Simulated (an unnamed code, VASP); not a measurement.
# VO2 in VASP and in the unnamed code

Contents of INCAR:

```
  ALGO = Normal
  EDIFF = 1E-6
  ENCUT = 600
  GGA = PS
  GGA_COMPAT = F
  ISIF = 2
  ISMEAR = -1
  ISPIN = 2
  LASPH = T
  LCHARG = T
  LELF = T
  LMAXMIX = 4
  LORBIT = 11
  LREAL = F
  LVHAR = T
  LWAVE = F
  MAGMOM = 2 2 0 0 0 0
  NBANDS = 38
  NELM = 200
  PREC = Accurate
  SIGMA = 0.05
```

Contents of KPOINTS:

```
k-points
0
Gamma
  6 6 9
```

POSCAR

```
VO2
1.0
    4.4769514558      0.0000000000      0.0000000000
    0.0000000000      4.4769514558      0.0000000000
    0.0000000000      0.0000000000      3.0240168340
V O
2 4
Direct
    0.5000000000      0.5000000000      0.5000000000
    0.0000000000      0.0000000000      0.0000000000
    0.2003580000      0.7996420000      0.5000000000
    0.7996420000      0.2003580000      0.5000000000
    0.7003580000      0.7003580000      0.0000000000
    0.2996420000      0.2996420000      0.0000000000
```

The input input.yaml:

```yaml
crystal:
  lattice:
    - [4.4769514558, 0.0, 0.0]
    - [0.0, 4.4769514558, 0.0]
    - [0.0, 0.0, 3.024016834]
  atoms:
    - { symbol: V, position: [0.5, 0.5, 0.5], spin: 2.0 }
    - { symbol: V, position: [0.0, 0.0, 0.0], spin: 2.0 }
    - { symbol: O, position: [0.200358, 0.799642, 0.5] }
    - { symbol: O, position: [0.799642, 0.200358, 0.5] }
    - { symbol: O, position: [0.700358, 0.700358, 0.0] }
    - { symbol: O, position: [0.299642, 0.299642, 0.0] }
hamiltonian:
  xc: pbesol
  pseudopotentials: { kind: paw }
magnetization:
  spin_polarized: true
kpoints:
  mp_grid: { grid: [6, 6, 9] }
scf:
  occupations: { method: fermi_dirac, width: 0.05 }
output:
  forces: true
  stress: true
  eigenvalues: true
```

Alike in both runs: task single point; functional PBEsol; k mesh 6 × 6 × 9; occupations fermi-dirac, width 0.05 eV; collinear spin.

|  | VASP | unnamed code |
| --- | --- | --- |
| version | VASP 6.6.1 | unnamed code |
| potentials or method | VASP PAW PBE potentials, release 64 (V_sv, O) | unnamed-code PAW |
| plane-wave cutoff (eV) | 600 | 420 |
| valence electrons in the cell | 50 | 50 |

|  | VASP | unnamed code | unnamed code less VASP |
| --- | --- | --- | --- |
| gap on the k mesh at the Fermi level (eV) | none | none | - |
| pressure (GPa) | -12.0 | -12.4 | -0.45 |
| traceless stress, the component that is largest in VASP (GPa) | -13.20 | -13.34 | -0.144 |
| rms of the force components (eV/Å) | 0.130 | 0.130 | -0.0005 |
| net moment per atom (μB) | 0.33 | 0.33 | 0.000 |
| size of the moment on the site where the two differ most (μB) | 1.07 | 0.84 | -0.229 |

VASP's potentials were made for PBE, not for PBEsol. Site moments also hang on the region over which each program counts them. Atom by atom the forces differ by 0.001 eV/Å (rms over components). A gap of «none» marks a metal or a gap that the smearing closes. With one functional, cell and mesh, what is left measures potentials, basis and numerics.

How long it took:

|  | VASP | unnamed code |
| --- | --- | --- |
| wall time | not given | 4.5 s |
| run on | 1 core | 2 threads |
| processor | virtual AMD Turin | Intel Xeon Platinum 8581C (Emerald Rapids) |
| launch command | `mpirun -np 1 vasp_std > vasp.out` | `dft run input.yaml --threads 2 --pin off --max-ram 5120MiB --backend cpu --events-out ev --progress --plain --runs-dir out` |

Each time is that of a single run on a host shared with other jobs, which can slow it. A time includes anything else that the run computed. The unnamed code was a development build.
